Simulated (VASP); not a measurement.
# Al36N35O (a cell with a defect): single point with PBE

Al36N35O (a cell with a defect):

```
Al N O
1.0
     9.38927    0.00000    0.00000
    -4.69464    8.13135    0.00000
     0.00000    0.00000   10.03481
Al N O
36 35 1
Direct
  0.22127 0.11093 0.24849
  0.11017 0.22202 0.49996
  0.22173 0.11131 0.74975
  0.11114 0.22257 0.99909
  0.22132 0.44411 0.24853
  0.11144 0.55612 0.49934
  0.22185 0.44425 0.74973
  0.11147 0.55627 0.99913
  0.22249 0.77812 0.24888
  0.11144 0.88915 0.49927
  0.22252 0.77813 0.74939
  0.11144 0.88912 0.99910
  0.55647 0.11104 0.24852
  0.44061 0.21472 0.50116
  0.55627 0.11141 0.74970
  0.44408 0.22162 0.99953
  0.55578 0.44479 0.24085
  0.44076 0.55976 0.50120
  0.55575 0.44476 0.75190
  0.44414 0.55646 0.99953
  0.55650 0.77930 0.24850
  0.44459 0.88922 0.49929
  0.55633 0.77871 0.74968
  0.44439 0.88912 0.99910
  0.88911 0.11150 0.24868
  0.77846 0.22210 0.50000
  0.88915 0.11149 0.74977
  0.77804 0.22259 0.99910
  0.88962 0.44414 0.24863
  0.78581 0.55994 0.50117
  0.88921 0.44425 0.74965
  0.77894 0.55647 0.99953
  0.88966 0.77928 0.24852
  0.77850 0.89031 0.49998
  0.88925 0.77886 0.74966
  0.77808 0.88951 0.99903
  0.22298 0.11300 0.43952
  0.11151 0.22235 0.18972
  0.22256 0.11181 0.94000
  0.11143 0.22234 0.68994
  0.22302 0.44430 0.43951
  0.11150 0.55568 0.19001
  0.22263 0.44529 0.94003
  0.11145 0.55555 0.68951
  0.22228 0.77834 0.43970
  0.11147 0.88903 0.18998
  0.22228 0.77839 0.93980
  0.11141 0.88910 0.68946
  0.55617 0.11320 0.43954
  0.44500 0.22278 0.19176
  0.55531 0.11183 0.94001
  0.44561 0.22406 0.68864
  0.44508 0.55551 0.19175
  0.55555 0.44501 0.94182
  0.44570 0.55484 0.68862
  0.55620 0.77746 0.43947
  0.44493 0.88914 0.18998
  0.55537 0.77800 0.93997
  0.44500 0.88912 0.68947
  0.88886 0.11165 0.43953
  0.77819 0.22243 0.18974
  0.88886 0.11171 0.93994
  0.77815 0.22238 0.68997
  0.88740 0.44444 0.43958
  0.77782 0.55556 0.19174
  0.88878 0.44532 0.94000
  0.77641 0.55489 0.68870
  0.88746 0.77750 0.43954
  0.77819 0.88906 0.18970
  0.88882 0.77802 0.94000
  0.77818 0.88913 0.68994
  0.55554 0.44499 0.43899
```

```json
{
  "Program": "VASP 6.6.1",
  "Task": "single point",
  "Functional": "PBE",
  "Potentials or basis": "VASP PAW PBE potentials, release 64 (Al, N, O)",
  "Cutoff": "520 eV",
  "k mesh": "1 × 1 × 1, shifted",
  "Occupations": "gaussian, width 0.01 eV",
  "Spin": "no spin polarisation"
}
```

The largest force is 0.076 eV/Å.

Forces on the atoms (eV/Å):
```
Al   0.026 -0.004  0.004
Al  -0.019  0.015  0.016
Al   0.027 -0.015 -0.001
Al  -0.034  0.011 -0.009
Al   0.039 -0.025 -0.004
Al  -0.030  0.015  0.012
Al   0.020 -0.018  0.003
Al  -0.035  0.004 -0.018
Al   0.027 -0.012  0.005
Al  -0.029  0.012  0.020
Al   0.018 -0.016  0.002
Al  -0.034  0.021 -0.014
Al   0.024 -0.005  0.001
Al  -0.029  0.011  0.001
Al   0.028 -0.023  0.008
Al  -0.022  0.031 -0.014
Al   0.040 -0.020 -0.014
Al  -0.026  0.014 -0.024
Al   0.029 -0.018  0.020
Al  -0.003  0.006 -0.013
Al   0.038 -0.024 -0.005
Al  -0.040  0.008  0.015
Al   0.019 -0.007  0.005
Al  -0.023  0.027 -0.013
Al   0.029 -0.024 -0.015
Al  -0.029  0.017  0.014
Al   0.013 -0.013  0.011
Al  -0.024  0.017 -0.012
Al   0.008 -0.019 -0.014
Al  -0.026  0.013  0.010
Al   0.018 -0.008  0.017
Al  -0.036  0.008 -0.018
Al   0.003 -0.022 -0.001
Al  -0.027  0.016  0.010
Al   0.029 -0.026  0.015
Al  -0.025  0.014  0.000
N    0.038 -0.014 -0.008
N   -0.045  0.032  0.010
N    0.046 -0.029  0.011
N   -0.034  0.030 -0.009
N    0.039 -0.012  0.003
N   -0.039  0.031  0.003
N    0.036 -0.019  0.004
N   -0.038  0.023 -0.013
N    0.048 -0.025 -0.008
N   -0.026  0.023  0.001
N    0.044 -0.028  0.004
N   -0.033  0.026 -0.008
N    0.052 -0.036 -0.009
N   -0.038  0.016  0.008
N    0.037 -0.031  0.005
N   -0.037  0.027  0.002
N   -0.066  0.037  0.012
N    0.037 -0.023 -0.004
N   -0.037  0.022  0.001
N    0.036 -0.023  0.009
N   -0.046  0.016  0.002
N    0.031 -0.029  0.008
N   -0.032  0.029 -0.008
N    0.035 -0.022 -0.001
N   -0.041  0.027  0.011
N    0.047 -0.019 -0.002
N   -0.038  0.023 -0.012
N    0.063 -0.029 -0.006
N   -0.033  0.021  0.015
N    0.050 -0.020  0.003
N   -0.033  0.023 -0.011
N    0.043 -0.018 -0.007
N   -0.038  0.027  0.010
N    0.041 -0.025  0.001
N   -0.037  0.019 -0.011
O    0.022 -0.013 -0.006
```

Levels at points of the mesh, in eV from the Fermi level:
```tsv
k point	band 141	band 142	band 143	band 144	band 145	band 146	band 147	band 148
(0.25, 0.25, 0.25)	-0.29	-0.23	-0.19	-0.09	4.97	5.35	5.36	5.58
```

Wall time 80 min on 1 thread of Intel Xeon 8259CL (shared host), peak memory 1.1 GiB.

Caveat: the cell carries a net charge on a neutralising background, which shifts energy and pressure; the cell is charged against a uniform background, so pressure and absolute levels hang on convention.
